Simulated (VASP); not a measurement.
# Dy3GaS2: relaxation of cell and atoms with PBE

The system is Dy3GaS2.

```
Dy Ga S
1.0
     5.39598    0.00000    0.00000
    -2.69799    4.67305    0.00000
     0.00000    0.00000    5.64248
Dy Ga S
3 1 2
Direct
  0.50000 0.00000 0.50000
  0.00000 0.50000 0.50000
  0.50000 0.50000 0.50000
  0.00000 0.00000 0.50000
  0.00000 0.00000 0.82564
  0.00000 0.00000 0.17436
```

The cell was generated, and may not be a known phase.

* Program: VASP 6.6.1
* Task: relaxation of cell and atoms
* Functional: PBE
* Potentials or basis: VASP PAW PBE potentials, release 64 (Dy_3, Ga_d, S), 4f in core
* Cutoff: 500 eV
* k mesh: 4 × 4 × 3
* Occupations: gaussian, width 0.2 eV
* Spin: no spin polarisation
* Dipole correction: no
* Further INCAR settings: ALGO = Normal; EDIFF = 1e-07; IBRION = 2; EDIFFG = -0.08; NSW = 36; ISIF = 3

The relaxed volume is 39.03 Å³/atom, the relaxed cell is a = 6.153 Å, b = 6.153 Å, c = 7.143 Å, α = 90.00°, β = 90.00°, γ = 120.00° and the space group after relaxing (to 0.1 Å) is P6/mmm (No. 191). The energy gained by relaxing is 1428.9 meV/atom, the ionic steps are 10 and the pressure after relaxing is 0.3 GPa. The largest force after relaxing is 0.039 eV/Å and the band gap on the k mesh is zero (bands 26 and 27 overlap by 1.05 eV).

Forces in eV/Å, atoms in the order of the input:
```
Dy   0.000  0.000  0.000
Dy   0.000  0.000  0.000
Dy   0.000  0.000  0.000
Ga   0.000  0.000  0.000
S    0.000  0.000 -0.039
S    0.000  0.000  0.039
```

Step by step:
```tsv
step	energy change (eV)	largest force (eV/Å)	pressure (GPa)	volume (Å³)
1	0.0000	4.6746	39.14	142.28
2	-7.3451	0.2697	-2.87	294.05
3	-8.2404	1.3741	2.13	222.76
4	-8.2606	1.1328	0.52	235.25
5	-8.2676	1.2184	1.00	231.15
6	-8.4306	0.7685	-0.37	240.21
7	-8.4575	0.5685	-0.94	246.99
8	-8.5253	0.3986	-0.42	240.82
9	-8.5467	0.1629	0.25	235.12
10	-8.5734	0.0394	0.27	234.18
```

Final structure:
```
CELL_PARAMETERS angstrom
6.15289 0.00000 0.00000
-3.07644 5.32856 0.00000
0.00000 0.00000 7.14258
ATOMIC_POSITIONS crystal
Dy 0.50000 0.00000 0.50000
Dy 0.00000 0.50000 0.50000
Dy 0.50000 0.50000 0.50000
Ga 0.00000 0.00000 0.50000
S 0.00000 0.00000 0.82569
S 0.00000 0.00000 0.17431
```

Levels at points of the mesh, in eV from the Fermi level:
| k point | band 22 | band 23 | band 24 | band 25 | band 26 | band 27 | band 28 | band 29 | band 30 | band 31 |
| --- | --- | --- | --- | --- | --- | --- | --- | --- | --- | --- |
| (0.00, 0.00, 0.00) | -1.84 | -1.55 | -1.22 | -0.80 | -0.76 | -0.76 | 0.22 | 1.17 | 1.17 | 1.75 |
| (0.50, 0.00, 0.00) | -1.51 | -1.44 | -1.05 | -0.82 | -0.17 | -0.11 | 0.25 | 0.93 | 1.29 | 1.65 |

Run time: 4.1 min on 1 thread of AMD EPYC 9R45 96-Core Processor (Zen 5), with other jobs on the host, peak memory 0.24 GiB.

Caveat: the k points lie up to 0.29 Å⁻¹ apart in the final cell, too coarse for converged energies and pressures of a metal; the volume moved by over 15 % at a fixed basis, so the end points are rough; spin-orbit coupling is left out, which moves the levels of the heavy elements; the 4f electrons are frozen in the core, so they carry no moment and show no levels; the run has no spin polarisation; the relaxation stopped at a loose force limit of 0.08 eV/Å, so its end isn't a converged minimum. Spin polarisation is off, so any magnetic state and its effect on volume and gap are missing.
